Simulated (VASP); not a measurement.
Set up this calculation in VASP 6.6.1, as the native input.

* Task: single point
* Functional: PBE
* Potentials or basis: VASP PAW PBE potentials, release 64 (Hf_pv, V_sv, O)
* Cutoff: 800 eV
* k mesh: 6 × 6 × 6
* Occupations: gaussian, width 0.1 eV
* Spin: collinear spin, ferromagnetic start
* Starting moments: [0.0, 2.0, 0.0, 0.0, 0.0, 0.0] μB
* Dipole correction: no
* Second try: not_converged
* Further INCAR settings: ALGO = All; EDIFF = 1e-06; NBANDS = 36

The structure of HfVO4 lies in POSCAR:

```
HfVO4
1.0
    0.0000000000      3.1867934700      3.1867934700
    3.1867934700      0.0000000000      3.1867934700
    3.1867934700      3.1867934700      0.0000000000
Hf V O
1 1 4
Direct
    0.7500000000      0.7500000000      0.7500000000
    0.0000000000      0.0000000000      0.0000000000
    0.8772199700      0.3742600100      0.3742600100
    0.3742600100      0.3742600100      0.3742600100
    0.3742600100      0.8772199700      0.3742600100
    0.3742600100      0.3742600100      0.8772199700
```

The cell was generated, and may not be a known phase.

These files were run (other wordings do the same):

INCAR

```
SYSTEM = HfVO4
PREC = Accurate ; ENCUT = 800
EDIFF = 1E-6 ; ISMEAR = 0
SIGMA = 0.1 ; LREAL = .False.
LASPH = .True. ; NELM = 300
ALGO = All ; ISIF = 2
LWAVE = .False. ; LCHARG = .False.
ISPIN = 2 ; MAGMOM = 0 2 0 0 0 0
LORBIT = 11 ; LMAXMIX = 4
GGA = PE ; NBANDS = 36
GGA_COMPAT = .False. ; ISEARCH = 1
KPAR = 4
```

KPOINTS

```
regular mesh
0
Gamma
  6 6 6
  0 0 0
```

Potentials or basis: VASP PAW PBE potentials, release 64 (Hf_pv, V_sv, O).

The run is started by

```sh
$ cat potpaw_PBE.64/Hf_pv/POTCAR potpaw_PBE.64/V_sv/POTCAR potpaw_PBE.64/O/POTCAR > POTCAR
$ mpirun -np 4 vasp_std > vasp.out
```

It gave:

```json
{"Pressure": "-7.1 GPa", "Largest force": "0.256 eV/Å", "Net moment": "5.44 μB per cell", "Site moments": "Hf +0.46; V +2.58; O +0.46 μB", "Valence electrons inside the program's atomic spheres": "Hf 7.85; V 11.32; O 4.79"}
```

Caveat: the cell stands under tension.

It took 2.9 min on 4 MPI ranks on Intel(R) Xeon(R) 6975P-C (Granite Rapids), on a shared host, peak memory 0.48 GiB a rank.
